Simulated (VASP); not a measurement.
# MnHg (Pm-3m) in VASP: single point with PBE

Aim: the single point of MnHg with PBE.

Everything below comes from runs of VASP 6.6.1. Logs are shortened: lines on timing, memory, paths and dates and some standing lists are left out, and cuts for length are marked.

### Step 1. The cell of the first run

The structure is cubic, space group Pm-3m (No. 221). The conventional cell has a = 3.147 Å, b = 3.147 Å, c = 3.147 Å, α = 90.00°, β = 90.00°, γ = 90.00°. Mn (site symmetry m-3m) has 8 Hg at 2.73 Å and 6 Mn at 3.15 Å within 3.6 Å. Hg (site symmetry m-3m) has 8 Mn at 2.73 Å and 6 Hg at 3.15 Å within 3.6 Å.

### Step 2. Single point, PBE

INCAR reads:

```
PREC = Accurate
ENCUT = 680
EDIFF = 1E-6
ISMEAR = 0
SIGMA = 0.1
LREAL = False
LASPH = True
NELM = 120
ALGO = Normal
ISIF = 2
LWAVE = False
LCHARG = False
GGA = PE
NBANDS = 24
GGA_COMPAT = False
```

KPOINTS reads:

```
regular mesh
0
Gamma
  12 12 12
```

POSCAR reads:

```
MnHg
1.0
    3.1469439317      0.0000000000      0.0000000000
    0.0000000000      3.1469439317      0.0000000000
    0.0000000000      0.0000000000      3.1469439317
Mn Hg
1 1
Direct
    0.5000000000      0.5000000000      0.5000000000
    0.0000000000      0.0000000000      0.0000000000
```

Potentials or basis: VASP PAW PBE potentials, release 64 (Mn_sv, Hg_sv_GW).

Started as:

```sh
cat potpaw_PBE.64/Mn_sv/POTCAR potpaw_PBE.64/Hg_sv_GW/POTCAR > POTCAR
mpirun -np 1 vasp_std > vasp.out
```

OUTCAR:

```text
PREC = Accurate
   ENCUT = 680
   EDIFF = 1E-6
   ISMEAR = 0
   LREAL = False
   LASPH = True
   NELM = 120
   ISIF = 2
   GGA = PE

 ion  position               nearest neighbor table
   1  0.500  0.500  0.500-   2 2.73   2 2.73   2 2.73   2 2.73   2 2.73   2 2.73   2 2.73   2 2.73

   2  0.000  0.000  0.000-   1 2.73   1 2.73   1 2.73   1 2.73   1 2.73   1 2.73   1 2.73   1 2.73

  LATTYP: Found a simple cubic cell.
 ALAT       =     3.1469439317

  Lattice vectors:

 A1 = (   3.1469439317,   0.0000000000,   0.0000000000)
 A2 = (   0.0000000000,   3.1469439317,   0.0000000000)
 A3 = (   0.0000000000,   0.0000000000,   3.1469439317)

Analysis of symmetry for initial positions (statically):
=====================================================================
 Subroutine PRICEL returns:
 Original cell was already a primitive cell.

 Routine SETGRP: Setting up the symmetry group for a
 simple cubic supercell.

 Subroutine GETGRP returns: Found 48 space group operations
 (whereof 48 operations were pure point group operations)
 out of a pool of 48 trial point group operations.

The static configuration has the point symmetry O_h .

Analysis of symmetry for dynamics (positions and initial velocities):
=====================================================================
 Subroutine PRICEL returns:
 Original cell was already a primitive cell.

 Routine SETGRP: Setting up the symmetry group for a
 simple cubic supercell.

 Subroutine GETGRP returns: Found 48 space group operations
 (whereof 48 operations were pure point group operations)
 out of a pool of 48 trial point group operations.

The dynamic configuration has the point symmetry O_h .

 Subroutine INISYM returns: Found 48 space group operations
 (whereof 48 operations are pure point group operations),
 and found     1 'primitive' translations

----------------------------------------------------------------------------------------

                                     Primitive cell

  volume of cell :      31.1650

  direct lattice vectors                    reciprocal lattice vectors
     3.146943932  0.000000000  0.000000000     0.317768610  0.000000000  0.000000000
     0.000000000  3.146943932  0.000000000     0.000000000  0.317768610  0.000000000
     0.000000000  0.000000000  3.146943932     0.000000000  0.000000000  0.317768610

  length of vectors
     3.146943932  3.146943932  3.146943932     0.317768610  0.317768610  0.317768610

  position of ions in fractional coordinates (direct lattice)
     0.500000000  0.500000000  0.500000000
     0.000000000  0.000000000  0.000000000

  ion indices of the primitive-cell ions
   primitive index   ion index
                 1           1
                 2           2

----------------------------------------------------------------------------------------

 KPOINTS: regular mesh

Automatic generation of k-mesh.
 Grid dimensions read from file:
 generate k-points for:   12   12   12

 Generating k-lattice:

  Cartesian coordinates                     Fractional coordinates (reciprocal lattice)
     0.026480718  0.000000000  0.000000000     0.083333333  0.000000000  0.000000000
     0.000000000  0.026480718  0.000000000     0.000000000  0.083333333  0.000000000
     0.000000000  0.000000000  0.026480718     0.000000000  0.000000000  0.083333333

  Length of vectors
     0.026480718  0.026480718  0.026480718

  Shift w.r.t. Gamma in fractional coordinates (k-lattice)
     0.000000000  0.000000000  0.000000000

 Subroutine IBZKPT returns following result:
 ===========================================

 Found     84 irreducible k-points:

 Following reciprocal coordinates:
            Coordinates               Weight
  0.000000  0.000000  0.000000      1.000000
  0.083333  0.000000  0.000000      6.000000
  0.166667  0.000000  0.000000      6.000000
  0.250000  0.000000  0.000000      6.000000
  0.333333  0.000000  0.000000      6.000000
  0.416667  0.000000  0.000000      6.000000
[... 16 lines left out ...]
  0.333333  0.333333  0.000000     12.000000
  0.416667  0.333333  0.000000     24.000000
 [... further k-points ...]
   k-points           NKPTS =     84   k-points in BZ     NKDIM =     84   number of bands    NBANDS=     24
   number of dos      NEDOS =    301   number of ions     NIONS =      2
   total plane-waves  NPLWV =  21952
   dimension x,y,z NGX =    28 NGY =   28 NGZ =   28
   dimension x,y,z NGXF=    56 NGYF=   56 NGZF=   56
   ions per type =               1   1
   NGX,Y,Z   is equivalent  to a cutoff of  14.79, 14.79, 14.79 a.u.
   NGXF,Y,Z  is equivalent  to a cutoff of  29.58, 29.58, 29.58 a.u.
 SYSTEM =  unknown system
   PREC   = accura    normal or accurate (medium, high low for compatibility)
   ISTART =      0    job   : 0-new  1-cont  2-samecut
   ICHARG =      2    charge: 1-file 2-atom 10-const
   ISPIN  =      1    spin polarized calculation?
   LNONCOLLINEAR =      F non collinear calculations
   LSORBIT =      F    spin-orbit coupling
   LASPH  =      T    aspherical Exc in radial PAW
   ENCUT  =  680.0 eV  49.98 Ry    7.07 a.u.   6.69  6.69  6.69*2*pi/ulx,y,z
   NELM   =    120;   NELMIN=  2; NELMDL= -5     # of ELM steps
   EDIFF  = 0.1E-05   stopping-criterion for ELM
   LREAL  =      F    real-space projection
   EDIFFG = 0.1E-04   stopping-criterion for IOM
   NSW    =      0    number of steps for IOM
   IBRION =     -1    ionic relax: 0-MD 1-quasi-New 2-CG
   NFREE  =      0    steps in history (QN), initial steepest desc. (CG)
   ISIF   =      2    stress and relaxation
   ISYM   =      2    0-nonsym 1-usesym 2-fastsym
   POTIM  = 0.5000    time-step for ionic-motion
   TEBEG  =    0.0;   TEEND  =   0.0 temperature during run
   PSTRESS=    0.0 pullay stress
   NELECT =      35.0000    total number of electrons
   NUPDOWN=      -1.0000    fix difference up-down
   EMIN   =  10.00;   EMAX   =-10.00  energy-range for DOS
   EFERMI =   0.00;   METHOD = LEGACY
   ISMEAR =     0;   SIGMA  =   0.10  broadening in eV -4-tet -1-fermi 0-gaus
   EFERMI_NEDOS =   21; number of points for ismear=-14 and -15
   IALGO  =     38    algorithm
   IMIX   =      4    mixing-type and parameters
     AMIX     =   0.40;   BMIX     =  1.00
     AMIX_MAG =   1.60;   BMIX_MAG =  1.00
  volume/ion in A,a.u.               =      15.58       105.16
  Fermi-wavevector in a.u.,A,eV,Ry     =   1.701669  3.215689 39.398098  2.895679
  Thomas-Fermi vector in A             =   2.781580
   LORBIT       =      0    0 simple, 1 ext, 2 COOP (PROOUT), +10 PAW based schemes
   GGA     = PE    functional components
   LHFCALC =     F    Hartree Fock is set to
   AEXX    =    0.0000 exact exchange contribution
   IVDW    =     0    specifies the selected vdW correction
   LEPSILON=     F    determine dielectric tensor
   LRPA    =     F    only Hartree local field effects (RPA)
 non-spin polarized calculation
 Gauss-broadening in eV      SIGMA  =   0.10
  energy-cutoff  :      680.00
  volume of cell :       31.16
 maximum number of plane-waves:      1328
 NGX is ok and might be reduce to    28

 number of electron      35.0000001 magnetization

 Free energy of the ion-electron system (eV)
  ---------------------------------------------------
  ext. energy  EPLUGINS =         0.00000000
  ---------------------------------------------------
  free energy    TOTEN  =        -7.43141483 eV

  energy without entropy =       -7.41358923  energy(sigma->0) =       -7.42250203

 E-fermi :  10.0146     XC(G=0): -12.9916

 val. band max:       10.0035388223   @ k =   0.1667   0.0000   0.0000
 cond. band min:      10.0208928897   @ k =   0.2500   0.1667   0.1667
 fundamental gap:      0.0173540674
 Fermi energy:        10.0145515475

 k-point     1 :       0.0000    0.0000    0.0000
  band No.  band energies     occupation
      1    -105.5405      2.00000
      2     -68.8990      2.00000
      3     -53.8445      2.00000
      4     -53.8445      2.00000
      5     -53.8445      2.00000
      6     -37.6586      2.00000
[... 16 lines left out ...]
     23      22.0440      0.00000
     24      23.6822      0.00000

 k-point     2 :       0.0833    0.0000    0.0000
  band No.  band energies     occupation
      1    -105.5406      2.00000
      2     -68.8989      2.00000
      3     -53.8462      2.00000
      4     -53.8444      2.00000
      5     -53.8444      2.00000
      6     -37.6611      2.00000
[... 16 lines left out ...]
     23      22.4446      0.00000
     24      23.6599      0.00000

 k-point     3 :       0.1667    0.0000    0.0000
  band No.  band energies     occupation
      1    -105.5405      2.00000
      2     -68.8985      2.00000
      3     -53.8509      2.00000
      4     -53.8440      2.00000
      5     -53.8440      2.00000
      6     -37.6678      2.00000
[... 16 lines left out ...]
     23      22.6436      0.00000
     24      23.5947      0.00000

 k-point     4 :       0.2500    0.0000    0.0000
  band No.  band energies     occupation
      1    -105.5403      2.00000
      2     -68.8979      2.00000
      3     -53.8572      2.00000
      4     -53.8435      2.00000
      5     -53.8435      2.00000
      6     -37.6768      2.00000
[... 16 lines left out ...]
     23      22.6290      0.00000
     24      23.4958      0.00000

 k-point     5 :       0.3333    0.0000    0.0000
  band No.  band energies     occupation
      1    -105.5401      2.00000
      2     -68.8974      2.00000
      3     -53.8635      2.00000
      4     -53.8429      2.00000
      5     -53.8429      2.00000
      6     -37.6856      2.00000
[... 451 lines left out ...]
 k-point    22 :       0.5000    0.2500    0.0000
  band No.  band energies     occupation
      1    -105.5397      2.00000
      2     -68.8957      2.00000
      3     -53.8691      2.00000
      4     -53.8554      2.00000
      5     -53.8414      2.00000
      6     -37.6919      2.00000
[... 16 lines left out ...]
     23      23.0904      0.00000
     24      23.2883      0.00000

 k-point    23 :       0.3333    0.3333    0.0000
  band No.  band energies     occupation
      1    -105.5397      2.00000
      2     -68.8957      2.00000
      3     -53.8625      2.00000
      4     -53.8622      2.00000
      5     -53.8415      2.00000
      6     -37.6830      2.00000
[... 16 lines left out ...]
     23      21.7311      0.00000
     24      23.1630      0.00000

 k-point    24 :       0.4167    0.3333    0.0000
  band No.  band energies     occupation
      1    -105.5396      2.00000
      2     -68.8953      2.00000
      3     -53.8671      2.00000
      4     -53.8621      2.00000
      5     -53.8411      2.00000
      6     -37.6883      2.00000
[... 16 lines left out ...]
     23      22.7463      0.00000
     24      23.1246      0.00000

 [... further k-points ...]

------------------------ aborting loop because EDIFF is reached ----------------------------------------

  FORCE on cell =-STRESS in cart. coord.  units (eV):
  Direction    XX          YY          ZZ          XY          YZ          ZX
  --------------------------------------------------------------------------------------
  -------------------------------------------------------------------------------------
  Total       -0.0780049     -0.0780049     -0.0780049     -0.0000000     -0.0000000     -0.0000000
  in kB       -4.0101923     -4.0101923     -4.0101923     -0.0000000     -0.0000000     -0.0000000
  external PRESSURE =      -4.0101923 kB  Pullay stress =       0.0000000 kB

 VOLUME and BASIS-vectors are now :
 -----------------------------------------------------------------------------
  energy-cutoff  :      680.00
  volume of cell :       31.16
      direct lattice vectors                 reciprocal lattice vectors
     3.146943932  0.000000000  0.000000000     0.317768610  0.000000000  0.000000000
     0.000000000  3.146943932  0.000000000     0.000000000  0.317768610  0.000000000
     0.000000000  0.000000000  3.146943932     0.000000000  0.000000000  0.317768610

 POSITION                                       TOTAL-FORCE (eV/Angst)
 -----------------------------------------------------------------------------------
      1.57347      1.57347      1.57347         0.000000      0.000000      0.000000
      0.00000      0.00000      0.00000         0.000000      0.000000      0.000000
 -----------------------------------------------------------------------------------
    total drift:                                0.000000      0.000000      0.000000

  FREE ENERGIE OF THE ION-ELECTRON SYSTEM (eV)
  ---------------------------------------------------
  free  energy   TOTEN  =        -7.4314148344 eV

  energy  without entropy=       -7.4135892327  energy(sigma->0) =       -7.42250203
```

It took 78 s on 1 thread of AMD EPYC 7R13 (Zen 3), shared host; peak memory 0.23 GiB.

What came out:

```
Free energy            : -7.4314 eV
Pressure               : -0.4 GPa
Band gap on the k mesh : zero (an odd number of electrons rules out a gap without spin polarisation)
```

Caveat: spin-orbit coupling is left out, which moves the levels of the heavy elements; the run has no spin polarisation. Spin polarisation is off, so any magnetic state and its effect on volume and gap are missing.
